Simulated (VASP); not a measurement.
# SiNi3 (P4/mmm) in VASP: a series of runs, part 2 of 3

VASP 6.6.1.

## (3) Single point, PBEsol (biaxial strain in the a-b plane: -3.0 %, then relaxed in part)

File INCAR:

```
PREC = Accurate ; ENCUT = 520
EDIFF = 1E-6 ; ISMEAR = 0
SIGMA = 0.1 ; LREAL = False
LASPH = True ; NELM = 100
ALGO = Fast ; ISIF = 2
LWAVE = False ; LCHARG = False
GGA = PS ; NBANDS = 25
```

File KPOINTS:

```
regular mesh
0
Gamma
  16 16 16
```

File POSCAR:

```
SiNi3
1.0
    3.3574083761      0.0000000000      0.0000000000
    0.0000000000      3.3574083761      0.0000000000
    0.0000000000      0.0000000000      3.5640890259
Si Ni
1 3
Direct
    0.0000000000      0.0000000000      0.0000000000
    0.0000000000      0.5000000000      0.5000000000
    0.5000000000      0.0000000000      0.5000000000
    0.5000000000      0.5000000000      0.0000000000
```

Potentials or basis: VASP PAW PBE potentials, release 64 (Si, Ni).

Run with:

```
> cat potpaw_PBE.64/Si/POTCAR potpaw_PBE.64/Ni/POTCAR > POTCAR
> mpirun -np 1 vasp_std > vasp.out
```

OUTCAR:

```text
PREC = Accurate
   ENCUT = 520
   EDIFF = 1E-6
   ISMEAR = 0
   LREAL = False
   LASPH = True
   NELM = 100
   ISIF = 2
   GGA = PS

 ion  position               nearest neighbor table
   1  0.000  0.000  0.000-   4 2.37   4 2.37   4 2.37   4 2.37   3 2.45   2 2.45   3 2.45   2 2.45
                             3 2.45   2 2.45   3 2.45   2 2.45
   2  0.000  0.500  0.500-   3 2.37   3 2.37   3 2.37   3 2.37   4 2.45   1 2.45   1 2.45   1 2.45
                             4 2.45   4 2.45   4 2.45   1 2.45
   3  0.500  0.000  0.500-   2 2.37   2 2.37   2 2.37   2 2.37   4 2.45   1 2.45   4 2.45   4 2.45
                             1 2.45   4 2.45   1 2.45   1 2.45
   4  0.500  0.500  0.000-   1 2.37   1 2.37   1 2.37   1 2.37   3 2.45   2 2.45   3 2.45   3 2.45
                             3 2.45   2 2.45   2 2.45   2 2.45

  LATTYP: Found a simple tetragonal cell.
 ALAT       =     3.3574083761
 C/A-ratio  =     1.0615595801

  Lattice vectors:

 A1 = (   3.3574083761,   0.0000000000,   0.0000000000)
 A2 = (   0.0000000000,   3.3574083761,   0.0000000000)
 A3 = (   0.0000000000,   0.0000000000,   3.5640890259)

Analysis of symmetry for initial positions (statically):
=====================================================================
 Subroutine PRICEL returns:
 Original cell was already a primitive cell.

 Routine SETGRP: Setting up the symmetry group for a
 simple tetragonal supercell.

 Subroutine GETGRP returns: Found 16 space group operations
 (whereof 16 operations were pure point group operations)
 out of a pool of 16 trial point group operations.

The static configuration has the point symmetry D_4h.

Analysis of symmetry for dynamics (positions and initial velocities):
=====================================================================
 Subroutine PRICEL returns:
 Original cell was already a primitive cell.

 Routine SETGRP: Setting up the symmetry group for a
 simple tetragonal supercell.

 Subroutine GETGRP returns: Found 16 space group operations
 (whereof 16 operations were pure point group operations)
 out of a pool of 16 trial point group operations.

The dynamic configuration has the point symmetry D_4h.

 Subroutine INISYM returns: Found 16 space group operations
 (whereof 16 operations are pure point group operations),
 and found     1 'primitive' translations

----------------------------------------------------------------------------------------

                                     Primitive cell

  volume of cell :      40.1751

  direct lattice vectors                    reciprocal lattice vectors
     3.357408376  0.000000000  0.000000000     0.297848783  0.000000000  0.000000000
     0.000000000  3.357408376  0.000000000     0.000000000  0.297848783  0.000000000
     0.000000000  0.000000000  3.564089026     0.000000000  0.000000000  0.280576605

  length of vectors
     3.357408376  3.357408376  3.564089026     0.297848783  0.297848783  0.280576605

  position of ions in fractional coordinates (direct lattice)
     0.000000000  0.000000000  0.000000000
     0.000000000  0.500000000  0.500000000
     0.500000000  0.000000000  0.500000000
     0.500000000  0.500000000  0.000000000

  ion indices of the primitive-cell ions
   primitive index   ion index
                 1           1
                 2           2
                 3           3
                 4           4

----------------------------------------------------------------------------------------

 KPOINTS: regular mesh

Automatic generation of k-mesh.
 Grid dimensions read from file:
 generate k-points for:   16   16   16

 Generating k-lattice:

  Cartesian coordinates                     Fractional coordinates (reciprocal lattice)
     0.018615549  0.000000000  0.000000000     0.062500000  0.000000000  0.000000000
     0.000000000  0.018615549  0.000000000     0.000000000  0.062500000  0.000000000
     0.000000000  0.000000000  0.017536038     0.000000000  0.000000000  0.062500000

  Length of vectors
     0.018615549  0.018615549  0.017536038

  Shift w.r.t. Gamma in fractional coordinates (k-lattice)
     0.000000000  0.000000000  0.000000000

 Subroutine IBZKPT returns following result:
 ===========================================

 Found    405 irreducible k-points:

 Following reciprocal coordinates:
            Coordinates               Weight
  0.000000  0.000000  0.000000      1.000000
  0.062500  0.000000  0.000000      4.000000
  0.125000  0.000000  0.000000      4.000000
  0.187500  0.000000  0.000000      4.000000
  0.250000  0.000000  0.000000      4.000000
  0.312500  0.000000  0.000000      4.000000
[... 16 lines left out ...]
  0.437500  0.125000  0.000000      8.000000
  0.500000  0.125000  0.000000      4.000000
 [... further k-points ...]
   k-points           NKPTS =    405   k-points in BZ     NKDIM =    405   number of bands    NBANDS=     25
   number of dos      NEDOS =    301   number of ions     NIONS =      4
   total plane-waves  NPLWV =  21952
   dimension x,y,z NGX =    28 NGY =   28 NGZ =   28
   dimension x,y,z NGXF=    56 NGYF=   56 NGZF=   56
   ions per type =               1   3
   NGX,Y,Z   is equivalent  to a cutoff of  13.86, 13.86, 13.06 a.u.
   NGXF,Y,Z  is equivalent  to a cutoff of  27.73, 27.73, 26.12 a.u.
 SYSTEM =  unknown system
   PREC   = accura    normal or accurate (medium, high low for compatibility)
   ISTART =      0    job   : 0-new  1-cont  2-samecut
   ICHARG =      2    charge: 1-file 2-atom 10-const
   ISPIN  =      1    spin polarized calculation?
   LNONCOLLINEAR =      F non collinear calculations
   LSORBIT =      F    spin-orbit coupling
   LASPH  =      T    aspherical Exc in radial PAW
   ENCUT  =  520.0 eV  38.22 Ry    6.18 a.u.   6.24  6.24  6.63*2*pi/ulx,y,z
   NELM   =    100;   NELMIN=  2; NELMDL= -5     # of ELM steps
   EDIFF  = 0.1E-05   stopping-criterion for ELM
   LREAL  =      F    real-space projection
[... 7 lines left out ...]
   TEBEG  =    0.0;   TEEND  =   0.0 temperature during run
   PSTRESS=    0.0 pullay stress
   NELECT =      34.0000    total number of electrons
   NUPDOWN=      -1.0000    fix difference up-down
   EMIN   =  10.00;   EMAX   =-10.00  energy-range for DOS
   EFERMI =   0.00;   METHOD = LEGACY
   ISMEAR =     0;   SIGMA  =   0.10  broadening in eV -4-tet -1-fermi 0-gaus
   EFERMI_NEDOS =   21; number of points for ismear=-14 and -15
   IALGO  =     68    algorithm
   IMIX   =      4    mixing-type and parameters
     AMIX     =   0.40;   BMIX     =  1.00
     AMIX_MAG =   1.60;   BMIX_MAG =  1.00
  volume/ion in A,a.u.               =      10.04        67.78
  Fermi-wavevector in a.u.,A,eV,Ry     =   1.548515  2.926270 32.625406  2.397900
  Thomas-Fermi vector in A             =   2.653455
   LORBIT       =      0    0 simple, 1 ext, 2 COOP (PROOUT), +10 PAW based schemes
   GGA     = PS    functional components
   LHFCALC =     F    Hartree Fock is set to
   AEXX    =    0.0000 exact exchange contribution
   IVDW    =     0    specifies the selected vdW correction
   LEPSILON=     F    determine dielectric tensor
   LRPA    =     F    only Hartree local field effects (RPA)
 non-spin polarized calculation
 RMM-DIIS sequential band-by-band and
 Gauss-broadening in eV      SIGMA  =   0.10
  energy-cutoff  :      520.00
  volume of cell :       40.18
 maximum number of plane-waves:      1100
 NGX is ok and might be reduce to    28

 number of electron      34.0000036 magnetization

 Free energy of the ion-electron system (eV)
  ---------------------------------------------------
  ext. energy  EPLUGINS =         0.00000000
  ---------------------------------------------------
  free energy    TOTEN  =       -26.20488401 eV

  energy without entropy =      -26.19757929  energy(sigma->0) =      -26.20123165

 E-fermi :  11.6060     XC(G=0): -13.6324

 val. band max:       11.6019710613   @ k =   0.4375   0.3125   0.5000
 cond. band min:      11.6082980188   @ k =   0.1250   0.0000   0.2500
 fundamental gap:      0.0063269576
 Fermi energy:        11.6060311164

 k-point     1 :       0.0000    0.0000    0.0000
  band No.  band energies     occupation
      1      -0.9114      2.00000
      2       6.2328      2.00000
      3       7.0503      2.00000
      4       7.1220      2.00000
      5       7.6558      2.00000
      6       7.6558      2.00000
[... 661 lines left out ...]
     24      20.0189      0.00000
     25      23.9744      0.00000

 [... further k-points ...]

------------------------ aborting loop because EDIFF is reached ----------------------------------------

  FORCE on cell =-STRESS in cart. coord.  units (eV):
  Direction    XX          YY          ZZ          XY          YZ          ZX
  --------------------------------------------------------------------------------------
  -------------------------------------------------------------------------------------
  Total        3.2191033      3.2191033      0.0642135      0.0000000      0.0000000      0.0000000
  in kB      128.3774101    128.3774101      2.5608249      0.0000000      0.0000000      0.0000000
  external PRESSURE =      86.4385483 kB  Pullay stress =       0.0000000 kB

 VOLUME and BASIS-vectors are now :
 -----------------------------------------------------------------------------
  energy-cutoff  :      520.00
  volume of cell :       40.18
      direct lattice vectors                 reciprocal lattice vectors
     3.357408376  0.000000000  0.000000000     0.297848783  0.000000000  0.000000000
     0.000000000  3.357408376  0.000000000     0.000000000  0.297848783  0.000000000
     0.000000000  0.000000000  3.564089026     0.000000000  0.000000000  0.280576605

 POSITION                                       TOTAL-FORCE (eV/Angst)
 -----------------------------------------------------------------------------------
      0.00000      0.00000      0.00000         0.000000      0.000000      0.000000
      0.00000      1.67870      1.78204         0.000000      0.000000      0.000000
      1.67870      0.00000      1.78204         0.000000      0.000000      0.000000
      1.67870      1.67870      0.00000         0.000000      0.000000      0.000000
 -----------------------------------------------------------------------------------
    total drift:                                0.000000      0.000000      0.000000

  FREE ENERGIE OF THE ION-ELECTRON SYSTEM (eV)
  ---------------------------------------------------
  free  energy   TOTEN  =       -26.2048840138 eV

  energy  without entropy=      -26.1975792906  energy(sigma->0) =      -26.20123165
```

stdout:

```text
POSCAR found type information on POSCAR SiNi
 POSCAR found :  2 types and       4 ions
 scaLAPACK will be used
 -----------------------------------------------------------------------------
|                                                                             |
|                                                                             |
|     You enforced a specific xc type in the INCAR file but a different       |
|     I HOPE YOU KNOW WHAT YOU ARE DOING!                                     |
|                                                                             |
 -----------------------------------------------------------------------------

 LDA part: xc-table for (Slater+PW92), standard interpolation
 POSCAR, INCAR and KPOINTS ok, starting setup
 FFT: planning ... GRIDC
 FFT: planning ... GRID_SOFT
 FFT: planning ... GRID
 WAVECAR not read
 entering main loop
```

It took 8.9 min on 1 thread of Oxide Virtual Turin-like, shared host; peak memory 0.39 GiB.

Results:

| Property | Result |
| --- | --- |
| Free energy | -26.2049 eV |
| Pressure | 8.6 GPa |
| Band gap on the k mesh | zero (bands 17 and 18 overlap by 0.44 eV) |

Levels at points of the mesh, in eV from the Fermi level:
```csv
k point,band 15,band 16,band 17,band 18,band 19,band 20
"(0.00, 0.00, 0.00)",-0.51,-0.32,-0.07,-0.07,0.23,5.21
"(0.50, 0.00, 0.00)",-1.26,-0.71,-0.07,3.61,4.39,4.78
"(0.50, 0.50, 0.00)",-1.14,-1.09,-0.93,0.85,0.85,5.76
"(0.00, 0.00, 0.50)",-1.28,-0.44,0.23,3.73,3.73,5.70
"(0.50, 0.00, 0.50)",-1.30,-1.14,-1.13,0.65,0.65,6.24
"(0.50, 0.50, 0.50)",-1.19,-0.58,-0.31,-0.19,-0.19,1.55
```

Caveat: the cell differs from its parent crystal (biaxial strain in the a-b plane: -3.0 %, then relaxed in part); the stress differs along the axes, from 0 to 13 GPa; the PAW data sets were made with another functional, which shifts forces and pressure a little. Spin polarisation is off, so any magnetic state and its effect on volume and gap are missing.

[end of part 2 of 3]
